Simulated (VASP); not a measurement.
# TlBr (Fm-3m) in VASP: dielectric tensor with r2SCAN

Aim: the dielectric tensor of TlBr with r2SCAN.

Everything below comes from runs of VASP 6.6.1. Logs are shortened: lines on timing, memory, paths and dates and some standing lists are left out, and cuts for length are marked.

## 1. The cell of the first run

The structure is cubic, space group Fm-3m (No. 225). Conventional cell: a = 6.681 Å, b = 6.681 Å, c = 6.681 Å, α = 90.00°, β = 90.00°, γ = 90.00°. Tl (site symmetry m-3m) has 6 Br at 3.34 Å within 4.4 Å. Within 4.4 Å of Br (site symmetry m-3m) lie 6 Tl at 3.34 Å.

## 2. Dielectric tensor, r2SCAN

Contents of INCAR:

```
PREC = Accurate ; ENCUT = 520
EDIFF = 1E-8 ; ISMEAR = 0
SIGMA = 0.01 ; LREAL = False
LASPH = True ; NELM = 100
ALGO = Normal ; ISIF = 2
LWAVE = False ; LCHARG = False
METAGGA = R2SCAN ; LMIXTAU = True
LCALCEPS = True
```

Contents of KPOINTS:

```
regular mesh
0
Gamma
  6 6 6
```

Contents of POSCAR:

```
TlBr
1.0
    0.0000000000      3.3407209508      3.3407209508
    3.3407209508      0.0000000000      3.3407209508
    3.3407209508      3.3407209508      0.0000000000
Tl Br
1 1
Direct
    0.0000000000      0.0000000000      0.0000000000
    0.5000000000      0.5000000000      0.5000000000
```

Potentials or basis: VASP PAW PBE potentials, release 64 (Tl_d, Br).

Started as:

```bash
$ cat potpaw_PBE.64/Tl_d/POTCAR potpaw_PBE.64/Br/POTCAR > POTCAR
$ mpirun -np 1 vasp_std > vasp.out
```

OUTCAR:

```text
PREC = Accurate
   ENCUT = 520
   EDIFF = 1E-8
   ISMEAR = 0
   LREAL = False
   LASPH = True
   NELM = 100
   ISIF = 2
   METAGGA = R2SCAN

 ion  position               nearest neighbor table
   1  0.000  0.000  0.000-   2 3.34   2 3.34   2 3.34   2 3.34   2 3.34   2 3.34
   2  0.500  0.500  0.500-   1 3.34   1 3.34   1 3.34   1 3.34   1 3.34   1 3.34

  LATTYP: Found a face centered cubic cell.
 ALAT       =     6.6814419016

  Lattice vectors:

 A1 = (   0.0000000000,   3.3407209508,   3.3407209508)
 A2 = (   3.3407209508,   0.0000000000,   3.3407209508)
 A3 = (   3.3407209508,   3.3407209508,   0.0000000000)

Analysis of symmetry for initial positions (statically):
=====================================================================
 Subroutine PRICEL returns:
 Original cell was already a primitive cell.

 Routine SETGRP: Setting up the symmetry group for a
 face centered cubic supercell.

 Subroutine GETGRP returns: Found 48 space group operations
 (whereof 48 operations were pure point group operations)
 out of a pool of 48 trial point group operations.

The static configuration has the point symmetry O_h .

Analysis of symmetry for dynamics (positions and initial velocities):
=====================================================================
 Subroutine PRICEL returns:
 Original cell was already a primitive cell.

 Routine SETGRP: Setting up the symmetry group for a
 face centered cubic supercell.

 Subroutine GETGRP returns: Found 48 space group operations
 (whereof 48 operations were pure point group operations)
 out of a pool of 48 trial point group operations.

The dynamic configuration has the point symmetry O_h .

 Subroutine INISYM returns: Found 48 space group operations
 (whereof 48 operations are pure point group operations),
 and found     1 'primitive' translations

----------------------------------------------------------------------------------------

                                     Primitive cell

  volume of cell :      74.5677

  direct lattice vectors                    reciprocal lattice vectors
     0.000000000  3.340720951  3.340720951    -0.149668292  0.149668292  0.149668292
     3.340720951  0.000000000  3.340720951     0.149668292 -0.149668292  0.149668292
     3.340720951  3.340720951  0.000000000     0.149668292  0.149668292 -0.149668292

  length of vectors
     4.724492877  4.724492877  4.724492877     0.259233087  0.259233087  0.259233087

  position of ions in fractional coordinates (direct lattice)
     0.000000000  0.000000000  0.000000000
     0.500000000  0.500000000  0.500000000

  ion indices of the primitive-cell ions
   primitive index   ion index
                 1           1
                 2           2

----------------------------------------------------------------------------------------

 KPOINTS: regular mesh

Automatic generation of k-mesh.
 Grid dimensions read from file:
 generate k-points for:    6    6    6

 Generating k-lattice:

  Cartesian coordinates                     Fractional coordinates (reciprocal lattice)
    -0.024944715  0.024944715  0.024944715     0.166666667  0.000000000  0.000000000
     0.024944715 -0.024944715  0.024944715     0.000000000  0.166666667  0.000000000
     0.024944715  0.024944715 -0.024944715     0.000000000  0.000000000  0.166666667

  Length of vectors
     0.043205514  0.043205514  0.043205514

  Shift w.r.t. Gamma in fractional coordinates (k-lattice)
     0.000000000  0.000000000  0.000000000

 Subroutine IBZKPT returns following result:
 ===========================================

 Found     16 irreducible k-points:

 Following reciprocal coordinates:
            Coordinates               Weight
  0.000000  0.000000  0.000000      1.000000
  0.166667  0.000000  0.000000      8.000000
[... 27 lines left out ...]
   LNONCOLLINEAR =      F non collinear calculations
   LSORBIT =      F    spin-orbit coupling
   LASPH  =      T    aspherical Exc in radial PAW
   ENCUT  =  520.0 eV  38.22 Ry    6.18 a.u.   8.78  8.78  8.78*2*pi/ulx,y,z
   NELM   =    100;   NELMIN=  2; NELMDL= -5     # of ELM steps
   EDIFF  = 0.1E-07   stopping-criterion for ELM
   LREAL  =      F    real-space projection
   EDIFFG = 0.1E-06   stopping-criterion for IOM
   NSW    =      0    number of steps for IOM
   IBRION =     -1    ionic relax: 0-MD 1-quasi-New 2-CG
   NFREE  =      0    steps in history (QN), initial steepest desc. (CG)
   ISIF   =      2    stress and relaxation
   ISYM   =      2    0-nonsym 1-usesym 2-fastsym
   POTIM  = 0.5000    time-step for ionic-motion
   TEBEG  =    0.0;   TEEND  =   0.0 temperature during run
   PSTRESS=    0.0 pullay stress
   NELECT =      20.0000    total number of electrons
   NUPDOWN=      -1.0000    fix difference up-down
   EMIN   =  10.00;   EMAX   =-10.00  energy-range for DOS
   EFERMI =   0.00;   METHOD = LEGACY
   ISMEAR =     0;   SIGMA  =   0.01  broadening in eV -4-tet -1-fermi 0-gaus
   EFERMI_NEDOS =   21; number of points for ismear=-14 and -15
   IALGO  =     38    algorithm
   IMIX   =      4    mixing-type and parameters
     AMIX     =   0.40;   BMIX     =  1.00
     AMIX_MAG =   1.60;   BMIX_MAG =  1.00
  volume/ion in A,a.u.               =      37.28       251.60
  Fermi-wavevector in a.u.,A,eV,Ry     =   1.055767  1.995110 15.165643  1.114643
  Thomas-Fermi vector in A             =   2.190977
   LORBIT       =      0    0 simple, 1 ext, 2 COOP (PROOUT), +10 PAW based schemes
   METAGGA = R2SCAN    functional components
   LHFCALC =     F    Hartree Fock is set to
   AEXX    =    0.0000 exact exchange contribution
   IVDW    =     0    specifies the selected vdW correction
   LEPSILON=     F    determine dielectric tensor
   LRPA    =     F    only Hartree local field effects (RPA)
   LRPA       =     F
 non-spin polarized calculation
 Gauss-broadening in eV      SIGMA  =   0.01
  energy-cutoff  :      520.00
  volume of cell :       74.57
 maximum number of plane-waves:      2044
   NGX = 17   NGY = 17   NGZ = 17

 Total electronic dipole moment: p[elc]=(    -0.00000    -0.00000     0.00000 ) |e| Angst

 Total electronic dipole moment: p[elc]=(    -0.00000    -0.00000    -0.00000 ) |e| Angst

 number of electron      20.0000001 magnetization

 Free energy of the ion-electron system (eV)
  ---------------------------------------------------
  ext. energy  EPLUGINS =         0.00000000
  ---------------------------------------------------
  free energy    TOTEN  =       -68.38191639 eV

  energy without entropy =      -68.38191639  energy(sigma->0) =      -68.38191639

 E-fermi :   1.0778     XC(G=0):  -8.5219

 val. band max:        1.0312913439   @ k =   0.5000   0.0000   0.0000
 cond. band min:   10000.0000000000   @ k =   0.0000   0.0000   0.0000
 fundamental gap:   9998.9687086561
 Fermi energy:         1.0777903345

 k-point     1 :       0.0000    0.0000    0.0000
  band No.  band energies     occupation
      1     -13.2761      2.00000
      2      -9.2955      2.00000
      3      -9.2955      2.00000
      4      -9.2955      2.00000
      5      -9.2782      2.00000
      6      -9.2782      2.00000
      7      -3.0835      2.00000
      8      -0.6651      2.00000
      9      -0.6651      2.00000
     10      -0.6651      2.00000
     11   10000.0000      0.00000
     12   10000.0000      0.00000
     13   10000.0000      0.00000
     14   10000.0000      0.00000
[... 377 lines left out ...]
      1     -13.1737      2.00000
      2      -9.3000      2.00000
      3      -9.2881      2.00000
      4      -9.2879      2.00000
      5      -9.2722      2.00000
      6      -9.2663      2.00000
      7      -3.6981      2.00000
      8      -0.8250      2.00000
      9      -0.7927      2.00000
     10       0.1996      2.00000
     11   10000.0000      0.00000
     12   10000.0000      0.00000
     13   10000.0000      0.00000
     14   10000.0000      0.00000

 [... further k-points ...]

------------------------ aborting loop because EDIFF is reached ----------------------------------------

            Ionic dipole moment: p[ion]=(   -23.38505   -23.38505   -23.38505 ) |e| Angst

 Total electronic dipole moment: p[elc]=(     0.00000     0.00000     0.01442 ) |e| Angst

 MACROSCOPIC STATIC DIELECTRIC TENSOR (including local field effects)
 ------------------------------------------------------
           4.498385     0.000000    -0.000000
           0.000000     4.498385     0.000000
          -0.000000     0.000000     4.498385
 ------------------------------------------------------

 PIEZOELECTRIC TENSOR (including local field effects) (e Angst)
          XX          YY          ZZ          XY          YZ          ZX
  --------------------------------------------------------------------------------
  x     0.00000     0.00000     0.00000     0.00000     0.00000     0.00000
  y     0.00000     0.00000     0.00000     0.00000     0.00000     0.00000
  z     0.00000     0.00000     0.00000     0.00000     0.00000     0.00000

 PIEZOELECTRIC TENSOR (including local field effects) (C/m^2)
          XX          YY          ZZ          XY          YZ          ZX
  --------------------------------------------------------------------------------
  x     0.00000     0.00000     0.00000     0.00000     0.00000     0.00000
  y     0.00000     0.00000     0.00000     0.00000     0.00000     0.00000
  z     0.00000     0.00000     0.00000     0.00000     0.00000     0.00000

 BORN EFFECTIVE CHARGES (including local field effects) (in |e|, cummulative output)
 ---------------------------------------------------------------------------------
 ion    1
    1     1.83754    -0.00000    -0.00000
    2    -0.00000     1.83754    -0.00000
    3     0.00000     0.00000     1.83754
 ion    2
    1    -1.83754     0.00000    -0.00000
    2     0.00000    -1.83754     0.00000
    3     0.00000    -0.00000    -1.83754

  FORCE on cell =-STRESS in cart. coord.  units (eV):
  Direction    XX          YY          ZZ          XY          YZ          ZX
  --------------------------------------------------------------------------------------
  -------------------------------------------------------------------------------------
  Total       -0.0027759     -0.0027759     -0.0027759     -0.0000000     -0.0000000     -0.0000000
  in kB       -0.0596432     -0.0596432     -0.0596432     -0.0000000     -0.0000000     -0.0000000
  external PRESSURE =      -0.0596432 kB  Pullay stress =       0.0000000 kB

 VOLUME and BASIS-vectors are now :
 -----------------------------------------------------------------------------
  energy-cutoff  :      520.00
  volume of cell :       74.57
      direct lattice vectors                 reciprocal lattice vectors
     0.000000000  3.340720951  3.340720951    -0.149668292  0.149668292  0.149668292
     3.340720951  0.000000000  3.340720951     0.149668292 -0.149668292  0.149668292
     3.340720951  3.340720951  0.000000000     0.149668292  0.149668292 -0.149668292

 POSITION                                       TOTAL-FORCE (eV/Angst)
 -----------------------------------------------------------------------------------
      0.00000      0.00000      0.00000         0.000000      0.000000      0.000000
      3.34072      3.34072      3.34072        -0.000000     -0.000000     -0.000000
 -----------------------------------------------------------------------------------
    total drift:                                0.000000      0.000000      0.000000

  FREE ENERGIE OF THE ION-ELECTRON SYSTEM (eV)
  ---------------------------------------------------
  free  energy   TOTEN  =       -68.3819163920 eV

  energy  without entropy=      -68.3819163920  energy(sigma->0) =      -68.38191639
```

Run time: 30 min. Hardware: 1 thread of Intel Xeon Platinum 8488C (Sapphire Rapids), shared host; peak memory 0.48 GiB.

Results:

| Quantity | Value |
| --- | --- |
| Band gap on the k mesh | 2.51 eV |
| Electronic dielectric tensor (diagonal) | 4.50 |
| Born charges (mean of the diagonal) | Tl +1.84; Br -1.84 e |

Levels at points of the mesh, in eV from the valence-band top:
```
           k point  band 7  band 8  band 9  band 10  band 11  band 12  band 13  band 14
(0.00, 0.00, 0.00)   -4.11   -1.70   -1.70    -1.70     6.66     6.66     6.66     8.62
(0.50, 0.00, 0.00)   -5.18   -1.55   -1.55     0.00     2.51     4.59     4.59     9.25
(0.50, 0.50, 0.00)   -3.84   -3.03   -2.21    -2.21     5.57     6.16     6.39     6.39
```

Electronic dielectric tensor:
```
4.50 0.00 0.00
0.00 4.50 0.00
0.00 0.00 4.50
```

Born effective charge tensors (e):
atom 1, Tl
```
1.84 0.00 0.00
0.00 1.84 0.00
0.00 0.00 1.84
```
atom 2, Br
```
-1.84  0.00  0.00
 0.00 -1.84  0.00
 0.00  0.00 -1.84
```

Dipole moments of the cell (e·Å, modulo the quantum): ionic -23.385, -23.385, -23.385; electronic 0.000, 0.000, 0.014

Caveat: the PAW data sets were made with another functional, which shifts forces and pressure a little; spin-orbit coupling is left out, which moves the levels of the heavy elements. A k mesh can miss the band edges.
